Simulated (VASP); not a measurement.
# NiO (Fm-3m) in VASP: notebook, part 2 of 2

VASP 6.6.1. The steps go on from the part before.

## Step 5: Single point, PBE, collinear spin, ferromagnetic start

This run uses another cell than the first one, of 8.53 Å³/atom.

Input file INCAR:

```
  PREC = Accurate
  ENCUT = 1340
  EDIFF = 1E-6
  ISMEAR = -1
  SIGMA = 0.05
  LREAL = False
  LASPH = True
  NELM = 200
  ALGO = Normal
  ISIF = 2
  LWAVE = False
  LCHARG = False
  ISPIN = 2
  MAGMOM = 1 0
  LORBIT = 11
  LMAXMIX = 4
  GGA = PE
  NBANDS = 23
  GGA_COMPAT = False
```

Input file KPOINTS:

```
regular mesh
0
Gamma
  11 11 11
```

Input file POSCAR:

```
NiO
1.0
    0.0000000000      2.0433202721      2.0433202721
    2.0433202721      0.0000000000      2.0433202721
    2.0433202721      2.0433202721      0.0000000000
Ni O
1 1
Direct
    0.0000000000      0.0000000000      0.0000000000
    0.5000000000      0.5000000000      0.5000000000
```

Potentials or basis: VASP PAW PBE potentials, release 64 (Ni_sv_GW, O_h).

Command:

```console
cat potpaw_PBE.64/Ni_sv_GW/POTCAR potpaw_PBE.64/O_h/POTCAR > POTCAR
mpirun -np 1 vasp_std > vasp.out
```

OUTCAR:

```text
PREC = Accurate
   ENCUT = 1340
   EDIFF = 1E-6
   ISMEAR = -1
   LREAL = False
   LASPH = True
   NELM = 200
   ISIF = 2
   ISPIN = 2
   LORBIT = 11
   GGA = PE

 ion  position               nearest neighbor table
   1  0.000  0.000  0.000-   2 2.04   2 2.04   2 2.04   2 2.04   2 2.04   2 2.04
   2  0.500  0.500  0.500-   1 2.04   1 2.04   1 2.04   1 2.04   1 2.04   1 2.04

  LATTYP: Found a face centered cubic cell.
 ALAT       =     4.0866405442

  Lattice vectors:

 A1 = (   0.0000000000,   2.0433202721,   2.0433202721)
 A2 = (   2.0433202721,   0.0000000000,   2.0433202721)
 A3 = (   2.0433202721,   2.0433202721,   0.0000000000)

Analysis of symmetry for initial positions (statically):
=====================================================================
 Subroutine PRICEL returns:
 Original cell was already a primitive cell.

 Routine SETGRP: Setting up the symmetry group for a
 face centered cubic supercell.

 Subroutine GETGRP returns: Found 48 space group operations
 (whereof 48 operations were pure point group operations)
 out of a pool of 48 trial point group operations.

The static configuration has the point symmetry O_h .

Analysis of symmetry for dynamics (positions and initial velocities):
=====================================================================
 Subroutine PRICEL returns:
 Original cell was already a primitive cell.

 Routine SETGRP: Setting up the symmetry group for a
 face centered cubic supercell.

 Subroutine GETGRP returns: Found 48 space group operations
 (whereof 48 operations were pure point group operations)
 out of a pool of 48 trial point group operations.

The dynamic configuration has the point symmetry O_h .

Analysis of structural, dynamic, and magnetic symmetry:
=====================================================================
 Subroutine PRICEL returns:
 Original cell was already a primitive cell.

 Routine SETGRP: Setting up the symmetry group for a
[... 149 lines left out ...]
  free energy    TOTEN  =       -12.34705375 eV

  energy without entropy =      -12.33573056  energy(sigma->0) =      -12.34139215

 E-fermi :   8.4673     XC(G=0): -13.4662

 val. band max:        8.4465346251   @ k =  -0.1818   0.1818   0.0000
 cond. band min:       8.4754303326   @ k =  -0.2727   0.0909   0.0000
 fundamental gap:      0.0288957075
 Fermi energy:         8.4673265020

 spin component 1

 k-point     1 :       0.0000    0.0000    0.0000
  band No.  band energies     occupation
      1     -95.9303      1.00000
      2     -56.3106      1.00000
      3     -56.3106      1.00000
      4     -56.3106      1.00000
      5     -12.7193      1.00000
      6       5.0098      1.00000
[... 613 lines left out ...]
     22      40.1607      0.00000
     23      41.3513      0.00000

 [... further k-points ...]

 spin component 2

 k-point     1 :       0.0000    0.0000    0.0000
  band No.  band energies     occupation
      1     -94.3302      1.00000
      2     -54.7502      1.00000
      3     -54.7502      1.00000
      4     -54.7502      1.00000
      5     -12.3646      1.00000
      6       5.4235      1.00000
[... 613 lines left out ...]
     22      40.5104      0.00000
     23      41.5436      0.00000

 [... further k-points ...]

------------------------ aborting loop because EDIFF is reached ----------------------------------------

  FORCE on cell =-STRESS in cart. coord.  units (eV):
  Direction    XX          YY          ZZ          XY          YZ          ZX
  --------------------------------------------------------------------------------------
  -------------------------------------------------------------------------------------
  Total        2.0100376      2.0100376      2.0100376     -0.0000000      0.0000000      0.0000000
  in kB      188.7449903    188.7449903    188.7449903     -0.0000000      0.0000000      0.0000000
  external PRESSURE =     188.7449903 kB  Pullay stress =       0.0000000 kB

 VOLUME and BASIS-vectors are now :
 -----------------------------------------------------------------------------
  energy-cutoff  :     1340.00
  volume of cell :       17.06
      direct lattice vectors                 reciprocal lattice vectors
     0.000000000  2.043320272  2.043320272    -0.244699770  0.244699770  0.244699770
     2.043320272  0.000000000  2.043320272     0.244699770 -0.244699770  0.244699770
     2.043320272  2.043320272  0.000000000     0.244699770  0.244699770 -0.244699770

 POSITION                                       TOTAL-FORCE (eV/Angst)
 -----------------------------------------------------------------------------------
      0.00000      0.00000      0.00000        -0.000000     -0.000000     -0.000000
      2.04332      2.04332      2.04332         0.000000      0.000000      0.000000
 -----------------------------------------------------------------------------------
    total drift:                                0.000000      0.000000      0.000000

  FREE ENERGIE OF THE ION-ELECTRON SYSTEM (eV)
  ---------------------------------------------------
  free  energy   TOTEN  =       -12.3470537523 eV

  energy  without entropy=      -12.3357305571  energy(sigma->0) =      -12.34139215

 total charge

# of ion       s       p       d       f       tot
--------------------------------------------------
    1        2.158   6.238   7.818   0.012  16.226
    2        1.041   2.315   0.000   0.000   3.355
--------------------------------------------------
tot          3.198   8.553   7.818   0.012  19.581

 magnetization (x)

# of ion       s       p       d       f       tot
--------------------------------------------------
    1        0.009   0.013   1.250   0.001   1.273
    2        0.027   0.145   0.000   0.000   0.171
--------------------------------------------------
tot          0.035   0.158   1.250   0.001   1.444
```

OSZICAR:

```text
N       E                     dE             d eps       ncg     rms          rms(c)
DAV:   1     0.396699833073E+03    0.39670E+03   -0.20398E+04  7434   0.696E+03
DAV:   2     0.115601511931E+02   -0.38514E+03   -0.36063E+03  8386   0.117E+03
DAV:   3    -0.168784499523E+02   -0.28439E+02   -0.27888E+02  8162   0.335E+02
DAV:   4    -0.174596665231E+02   -0.58122E+00   -0.58095E+00  7450   0.301E+01
DAV:   5    -0.174702586051E+02   -0.10592E-01   -0.10591E-01  6907   0.380E+00    0.177E+01
DAV:   6    -0.163828842012E+02    0.10874E+01   -0.49183E+01  8629   0.370E+02    0.218E+01
DAV:   7    -0.124423638033E+02    0.39405E+01   -0.21008E+01  6975   0.332E+02    0.418E+00
DAV:   8    -0.123664551031E+02    0.75909E-01   -0.75797E-01  8961   0.203E+01    0.264E+00
DAV:   9    -0.123385845324E+02    0.27871E-01   -0.73184E-02  9450   0.137E+01    0.942E-01
DAV:  10    -0.123460907602E+02   -0.75062E-02   -0.31204E-02  9290   0.877E+00    0.357E-01
DAV:  11    -0.123469832803E+02   -0.89252E-03   -0.29826E-03  9055   0.216E+00    0.877E-02
DAV:  12    -0.123470077193E+02   -0.24439E-04   -0.22129E-04  9051   0.481E-01    0.641E-02
DAV:  13    -0.123470558645E+02   -0.48145E-04   -0.26209E-05  7860   0.181E-01    0.290E-02
DAV:  14    -0.123470535536E+02    0.23110E-05   -0.14243E-05  7880   0.222E-01    0.542E-03
DAV:  15    -0.123470537523E+02   -0.19876E-06   -0.15713E-06  5103   0.483E-02
   1 F= -.12347054E+02 E0= -.12341392E+02  d E =-.113232E-01  mag=     1.5211
```

stdout:

```text
POSCAR found type information on POSCAR NiO
 POSCAR found :  2 types and       2 ions
 scaLAPACK will be used
 LDA part: xc-table for (Slater+PW92), standard interpolation
 POSCAR, INCAR and KPOINTS ok, starting setup
 FFT: planning ... GRIDC
 FFT: planning ... GRID_SOFT
 FFT: planning ... GRID
 WAVECAR not read
 entering main loop
```

Run time: 3.8 min. Hardware: 1 thread of Intel Xeon Platinum 8488C (Sapphire Rapids), shared host; peak memory 0.35 GiB.

What came out:

| Item | Value |
| --- | --- |
| Free energy | -12.3471 eV |
| Pressure | 18.9 GPa |
| Net moment | 1.52 μB per cell |
| Site moments | Ni +1.27; O +0.17 μB |
| Valence electrons inside the program's atomic spheres | Ni 16.23; O 3.35 |

Caveat: the cell stands under pressure; a cell with one magnetic atom can't hold antiferromagnetic order, which such compounds often take; semilocal functionals often make such compounds metallic where correlation or magnetic order opens a gap, which also shifts bond lengths. With open d or f shells a metallic result of PBE can be an artefact of self-interaction; +U or a hybrid may open a gap.

## Step 6: Single point, r2SCAN+D3(BJ), collinear spin, ferromagnetic start

This run uses another cell than the first one, of 8.71 Å³/atom.

Input file POSCAR:

```
NiO
1.0
    0.0000000000      2.0577103256      2.0577103256
    2.0577103256      0.0000000000      2.0577103256
    2.0577103256      2.0577103256      0.0000000000
Ni O
1 1
Direct
    0.0000000000      0.0000000000      0.0000000000
    0.5000000000      0.5000000000      0.5000000000
```

Input file INCAR.step1:

```
SYSTEM = NiO
PREC = Accurate ; ENCUT = 770
ISMEAR = -1 ; SIGMA = 0.05
LREAL = .FALSE. ; LASPH = .TRUE.
NELM = 200 ; ISPIN = 2
MAGMOM = 1 0 ; LMAXMIX = 4
NBANDS = 23 ; GGA = PE
ALGO = Normal ; EDIFF = 1E-5
LWAVE = .TRUE. ; LCHARG = .FALSE.
GGA_COMPAT = .FALSE.
```

Input file INCAR.step2:

```
SYSTEM = NiO
PREC = Accurate ; ENCUT = 770
EDIFF = 1E-6 ; ISMEAR = -1
SIGMA = 0.05 ; LREAL = .FALSE.
LASPH = .TRUE. ; NELM = 200
ALGO = Normal ; ISIF = 2
LWAVE = .FALSE. ; LCHARG = .FALSE.
ISPIN = 2 ; MAGMOM = 1 0
LORBIT = 11 ; LMAXMIX = 4
METAGGA = R2SCAN ; LMIXTAU = .TRUE.
IVDW = 12 ; VDW_S6 = 1.0
VDW_S8 = 0.78981345 ; VDW_A1 = 0.49484001
VDW_A2 = 5.73083694 ; NBANDS = 23
ISTART = 1 ; GGA_COMPAT = .FALSE.
```

Input file KPOINTS:

```
regular mesh
0
G
  11 11 11
  0 0 0
```

Potentials or basis: VASP PAW PBE potentials, release 64 (Ni_sv_GW, O).

Command:

```console
cat potpaw_PBE.64/Ni_sv_GW/POTCAR potpaw_PBE.64/O/POTCAR > POTCAR
cp INCAR.step1 INCAR
mpirun -np 1 vasp_std > vasp.out
cp INCAR.step2 INCAR
mpirun -np 1 vasp_std > vasp.out
```

Run time: 9.9 min. Hardware: 1 thread of AMD EPYC 7R43 (Zen 3), shared host; peak memory 0.22 GiB.

It converged, with:

| Item | Value |
| --- | --- |
| Free energy | -21.3415 eV |
| Pressure | 11.0 GPa |
| Band gap on the k mesh | 0.70 eV (least direct gap 1.75 eV) |
| Net moment | 2.00 μB per cell |
| Site moments | Ni +1.70; O +0.27 μB |
| Valence electrons inside the program's atomic spheres | Ni 16.15; O 5.08 |
| Dispersion energy per atom | -0.129 eV |

Levels at points of the mesh, in eV from the valence-band top:
Spin up:
```csv
k point,band 11,band 12,band 13,band 14,band 15,band 16
"(0.00, 0.00, 0.00)",-3.07,-3.07,-3.07,2.37,18.84,19.92
```
Spin down:
```tsv
k point	band 9	band 10	band 11	band 12	band 13	band 14
(0.00, 0.00, 0.00)	-2.33	-2.33	-2.33	0.70	0.70	2.96
```

Caveat: the cell stands under pressure; the PAW data sets were made with another functional, which shifts forces and pressure a little; an odd mesh through Γ misses points on the zone boundary, where band edges can lie; a cell with one magnetic atom can't hold antiferromagnetic order, which such compounds often take.

## Step 7: The runs side by side

```csv
level,potentials or basis,cell,k mesh,cutoff (eV),grid for exact exchange (PRECFOCK),share of exact exchange,second try,screening parameter,gap on the mesh (eV),pressure (GPa),moment (μB)
PBEsol-based screened hybrid with 25 % exact exchange,"VASP PAW PBE potentials, release 64 (Ni, O)","a = 2.950 Å, angles 60.0°, 2 atoms",6 × 6 × 6,640,Normal,0.25,timeout,0.207 1/Å,2.76,-3.7,2.00
HSE06,"VASP PAW PBE potentials, release 64 (Ni, O)","a = 2.950 Å, angles 60.0°, 2 atoms",8 × 8 × 8,520,Normal,0.25,-,0.2079 1/Å,2.96,3.7,2.00
r2SCAN+D4,"VASP PAW PBE potentials, release 64 (Ni_sv_GW, O)","a = 3.008 Å, angles 60.0°, 2 atoms",11 × 11 × 11,770,-,-,-,-,1.04,-10.5,2.00
PBE,"VASP PAW PBE potentials, release 64 (Ni_sv_GW, O_h)","a = 2.890 Å, angles 60.0°, 2 atoms",11 × 11 × 11,1340,-,-,-,-,none,18.9,1.52
r2SCAN+D3(BJ),"VASP PAW PBE potentials, release 64 (Ni_sv_GW, O)","a = 2.910 Å, angles 60.0°, 2 atoms",11 × 11 × 11,770,-,-,-,-,0.70,11.0,2.00
```

Alike in all rows: task single point; spin collinear, ferromagnetic start; smearing fermi-dirac 0.05 eV.

Caveats: some runs use coarse meshes; a cell with one magnetic atom can't hold antiferromagnetic order, which such compounds often take; the PAW data sets were made with another functional, which shifts forces and pressure a little (at least some runs); the cell stands under pressure (at least some runs); an odd mesh through Γ misses points on the zone boundary, where band edges can lie (at least some runs); the cell stands under tension (at least some runs); semilocal functionals often make such compounds metallic where correlation or magnetic order opens a gap, which also shifts bond lengths (at least some runs).

Total energies depend on the potentials used, so only differences within one code and one set of settings carry meaning.

The gap in the log of VASP goes by the Fermi energy; the results here count the filled bands.